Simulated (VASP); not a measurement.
CaSiAu:

```xyz
3
Lattice="4.3276 0.0000 0.0000 -2.1638 3.7478 0.0000 0.0000 0.0000 3.9425" Properties=species:S:1:pos:R:3 pbc="T T T"
Ca    0.0000    2.4985    0.0000
Si    0.0000    0.0000    1.9712
Au    2.1638    1.2493    1.9712
```

- Program: VASP 6.6.1
- Task: relaxation of cell and atoms
- Functional: BLYP
- Dispersion: D3(BJ)
- Potentials or basis: VASP PAW PBE potentials, release 64 (Ca_sv, Si, Au)
- Cutoff: 500 eV
- k mesh: 7 × 7 × 7
- Occupations: fermi-dirac, width 0.1 eV
- Spin: no spin polarisation

At the start: pressure -2.0 GPa; volume 21.31 Å³/atom.

Q: Where does the relaxation end?

A: Over 13 steps the energy falls by 21.8 meV/atom and the volume is 19.69 Å³/atom (-7.6 %); space group P-6m2 (No. 187, to 0.1 Å) before and after.

The path:
```tsv
step	energy change (eV)	largest force (eV/Å)	pressure (GPa)	volume (Å³)
1	0.0000	0.0000	-2.02	63.94
2	-0.0208	0.0000	0.64	61.49
3	-0.0209	0.0000	0.75	61.39
4	-0.0374	0.0000	0.46	61.00
5	-0.0555	0.0000	-0.05	60.22
6	-0.0425	0.0000	-0.47	58.36
7	-0.0622	0.0000	-0.27	59.79
8	-0.0609	0.0000	-0.47	58.91
9	-0.0649	0.0000	-0.38	59.49
10	-0.0651	0.0000	-0.41	59.36
11	-0.0651	0.0000	-0.40	59.41
12	-0.0647	0.0000	0.58	58.59
13	-0.0655	0.0000	-0.01	59.07
```

Final structure:
```cif
data_structure
_symmetry_space_group_name_H-M 'P 1'
_symmetry_Int_Tables_number 1
_cell_length_a 4.4196
_cell_length_b 4.4196
_cell_length_c 3.4918
_cell_angle_alpha 90.000
_cell_angle_beta 90.000
_cell_angle_gamma 120.000
_cell_volume 59.07
loop_
_atom_site_label
_atom_site_type_symbol
_atom_site_fract_x
_atom_site_fract_y
_atom_site_fract_z
_atom_site_occupancy
Ca1 Ca 0.33333 0.66667 0.00000 1
Si1 Si 0.00000 0.00000 0.50000 1
Au1 Au 0.66667 0.33333 0.50000 1
```

Caveat: the dispersion term is far too large for a dense solid, which distorts pressure and volume; the PAW data sets were made with another functional, which shifts forces and pressure a little.

Cost: the BLYP+D3(BJ) cell relaxation behind this (3 atoms in its input) took 12 min (wall time) on one MPI rank of Intel Xeon 8259CL. Command: `mpirun -np 1 vasp_std > vasp.out`. The host was shared with other jobs, which can slow a run.
